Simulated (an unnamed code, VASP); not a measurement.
# Fe2O3: VASP beside the unnamed code

```
CELL_PARAMETERS angstrom
2.38650 1.37785 4.43454
-2.38650 1.37785 4.43454
0.00000 -2.75570 4.43454
ATOMIC_POSITIONS crystal
Fe 0.34545 0.34545 0.34545
Fe 0.15455 0.15455 0.15455
Fe 0.65455 0.65455 0.65455
Fe 0.84545 0.84545 0.84545
O 0.56322 0.93678 0.25000
O 0.25000 0.56322 0.93678
O 0.93678 0.25000 0.56322
O 0.43678 0.06322 0.75000
O 0.75000 0.43678 0.06322
O 0.06322 0.75000 0.43678
```

Alike in both runs: task relaxation of cell and atoms; functional PBE; k mesh 6 × 6 × 6; occupations gaussian, width 0.05 eV; collinear spin.

|  | VASP | unnamed code |
| --- | --- | --- |
| version | VASP 6.6.1 | unnamed code |
| potentials or method | VASP PAW PBE potentials, release 64 (Fe, O) | scalar-relativistic, plane waves, PAW |
| plane-wave cutoff (eV) | 600 | 420 |
| valence electrons in the cell | 68 | 100 |

The unnamed code gave:

```
gap on the k mesh at the Fermi level, each at its own relaxed structure (eV)  : none
net moment per atom (μB)                                                      : 0.40
size of the moment on the site where the two differ most (μB)                 : 0.86
relaxed volume (Å³/atom)                                                      : 8.75
relaxed length of the cell vector where the two differ most in proportion (Å) : 5.221
```

Problem. Which values does VASP return?

Solution. gap on the k mesh at the Fermi level, each at its own relaxed structure (eV): none; net moment per atom (μB): 0.40; size of the moment on the site where the two differ most (μB): 0.94; relaxed volume (Å³/atom): 8.79; relaxed length of the cell vector where the two differ most in proportion (Å): 5.229.

Site moments also hang on the region over which each program counts them. A gap of «none» marks a metal or a gap that the smearing closes. VASP's potentials hold 68 valence electrons a cell and the unnamed code's 100, so a difference there can come from the potentials and not from the codes.

Cost of the runs:

|  | VASP | unnamed code |
| --- | --- | --- |
| wall time | not given | 19 s |
| run on | 4 cores (one MPI rank each) | 4 threads |
| processor | Intel Xeon Platinum 8488C (Sapphire Rapids) | Arm Neoverse V1 |
| launch command | `mpirun -np 4 vasp_std > vasp.out` | `dft run input.yaml --threads 4 --pin off --max-ram 10240MiB --backend cpu --events-out ev --progress --plain --runs-dir out` |

Each run was timed once on a host shared with other jobs, which can slow it. The unnamed code's time covers its whole relaxation, of 2 steps. The unnamed code was a development build.
